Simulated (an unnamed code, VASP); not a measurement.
GaSb in VASP and in the unnamed code

INCAR

```
ALGO = Normal
EDIFF = 1E-7
ENCUT = 520
GGA = PE
ISIF = 2
ISMEAR = 0
LASPH = True
LCHARG = False
LREAL = False
LWAVE = False
NBANDS = 16
NELM = 60
PREC = Accurate
SIGMA = 0.15
```

Contents of KPOINTS:

```
k-points
0
Gamma
  16 16 16
```

POSCAR

```
GaSb
1.0
   -1.4211407257      2.5039517598      3.3153909758
    1.4211407257     -2.5039517598      3.3153909758
    1.4211407257      2.5039517598     -3.3153909758
Ga Sb
1 1
Direct
    0.0000000000      0.0000000000      0.0000000000
    0.5000000000      0.5000000000      0.0000000000
```

Input for the unnamed code:

```yaml
crystal:
  lattice:
    - [-1.4211407257, 2.5039517598, 3.3153909758]
    - [1.4211407257, -2.5039517598, 3.3153909758]
    - [1.4211407257, 2.5039517598, -3.3153909758]
  atoms:
    - { symbol: Ga, position: [0.0, 0.0, 0.0] }
    - { symbol: Sb, position: [0.5, 0.5, 0.0] }
basis:
  ecutwfc: 420
kpoints:
  mp_grid: { grid: [16, 16, 16] }
hamiltonian:
  xc: pbe
  pseudopotentials: { kind: paw, paw: { folder: soft_1 } }
scf:
  occupations: { method: gaussian, width: 0.15 }
output:
  forces: true
  stress: true
  eigenvalues: true
```

Change from the starting cell: strain +e along x and -e along y -0.0400, strain +e along z and -e/2 along x and y +0.1500.

Alike in both runs: task single point; functional PBE; k mesh 16 × 16 × 16; occupations gaussian, width 0.15 eV; no spin polarisation.

|  | VASP | unnamed code |
| --- | --- | --- |
| version | VASP 6.6.1 | unnamed code |
| potentials or method | VASP PAW PBE potentials, release 64 (Ga_d, Sb) | scalar-relativistic, plane waves, PAW |
| plane-wave cutoff (eV) | 520 | 420 |
| valence electrons in the cell | 18 | 28 |

The unnamed code gave:

```
gap on the k mesh at the Fermi level (eV)                     : none
pressure (GPa)                                                : 7.5
traceless stress, the component that is largest in VASP (GPa) : -14.93
```

Question: Which values does VASP return?

Answer: gap on the k mesh at the Fermi level (eV): none; pressure (GPa): 7.5; traceless stress, the component that is largest in VASP (GPa): -15.04.

A gap of «none» marks a metal or a gap that the smearing closes. VASP's potentials hold 18 valence electrons a cell and the unnamed code's 28, so a difference there can come from the potentials and not from the codes.

Neither program's run includes spin-orbit coupling.

Time and hardware:

- unnamed code: 11 s of wall time on 2 threads of an Intel Xeon Platinum 8488C (Sapphire Rapids), started by `dft run input.yaml --threads 2 --pin off --max-ram 4096MiB --backend cpu --events-out ev --progress --plain --runs-dir out`.

Each time is that of a single run on a shared host, so it is rough. A time includes anything else that the run computed. The unnamed code was a development build. These times show the scale of the cost.
